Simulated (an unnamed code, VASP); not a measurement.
Two plane-wave programs on Sb5P2

Contents of INCAR:

```
SYSTEM = Sb5P2
PREC = Accurate
ENCUT = 520
EDIFF = 1E-7
ISMEAR = 0
SIGMA = 0.1
LREAL = .False.
LASPH = .True.
NELM = 100
ALGO = Normal
ISIF = 2
LWAVE = .False.
LCHARG = .True.
GGA = PE
LELF = .True.
LVHAR = .True.
NBANDS = 26
```

The input KPOINTS:

```
Automatic mesh
0
Gamma
  4 6 2
  0 0 0
```

Contents of POSCAR:

```
Sb5P2
1.0
    5.6330733200      0.0000000000      0.0000000000
    0.0000000000      2.5199111600      0.0000000000
   -1.2501317300      0.0000000000      7.9780481400
Sb P
5 2
Direct
    0.2141710100      0.0000000000      0.5706959800
    0.7858289900      0.0000000000      0.4293040200
    0.6431190200      0.0000000000      0.7146679600
    0.3568809800      0.0000000000      0.2853320400
    0.5000000000      0.0000000000      0.0000000000
    0.0734870000      0.0000000000      0.8524150100
    0.9265130000      0.0000000000      0.1475849900
```

Input for the unnamed code:

```yaml
crystal:
  lattice:
    - [5.63307332, 0.0, 0.0]
    - [0.0, 2.51991116, 0.0]
    - [-1.25013173, 0.0, 7.97804814]
  atoms:
    - { symbol: Sb, position: [0.21417101, 0.0, 0.57069598] }
    - { symbol: Sb, position: [0.78582899, 0.0, 0.42930402] }
    - { symbol: Sb, position: [0.64311902, 0.0, 0.71466796] }
    - { symbol: Sb, position: [0.35688098, 0.0, 0.28533204] }
    - { symbol: Sb, position: [0.5, 0.0, 0.0] }
    - { symbol: P, position: [0.073487, 0.0, 0.85241501] }
    - { symbol: P, position: [0.926513, 0.0, 0.14758499] }
basis:
  ecutwfc: 420
kpoints:
  mp_grid: { grid: [4, 6, 2] }
hamiltonian:
  xc: pbe
scf:
  occupations: { method: gaussian, width: 0.1 }
  lower_state_search: "off"
output:
  forces: true
  stress: true
  eigenvalues: true
```

Alike in both runs: task single point; functional PBE; k mesh 4 × 6 × 2; occupations gaussian, width 0.1 eV; no spin polarisation.

|  | VASP | unnamed code |
| --- | --- | --- |
| version | VASP 6.6.1 | unnamed code |
| potentials or method | VASP PAW PBE potentials, release 64 (Sb, P) | scalar-relativistic, plane waves, PAW |
| plane-wave cutoff (eV) | 520 | 420 |
| valence electrons in the cell | 35 | 85 |

VASP gave:

| Item | Value |
| --- | --- |
| gap on the k mesh at the Fermi level (eV) | none |
| rms of the force components (eV/Å) | 1.542 |

Q: What did the unnamed code give for the same quantities?

A: gap on the k mesh at the Fermi level (eV): none; rms of the force components (eV/Å): 1.498.

Atom by atom the forces differ by 0.047 eV/Å (rms over components). A gap of «none» marks a metal or a gap that the smearing closes. VASP's potentials hold 35 valence electrons a cell and the unnamed code's 85, so a difference there can come from the potentials and not from the codes.

The k mesh is coarse, so the values compare programs but aren't converged. Neither program's run includes spin-orbit coupling.

Cost of the runs:

|  | unnamed code | VASP |
| --- | --- | --- |
| wall time | 7.6 s | not given |
| run on | 1 thread | 1 core |
| processor | Arm Neoverse V1 | virtual AMD Turin |
| launch command | `dft run input.yaml --threads 1 --pin off --max-ram 2560MiB --backend cpu --events-out ev --progress --plain --runs-dir out` | `mpirun -np 1 vasp_std > vasp.out` |

Each run was timed once on a host shared with other jobs, which can slow it. A time includes anything else that the run computed. The unnamed code was a development build.
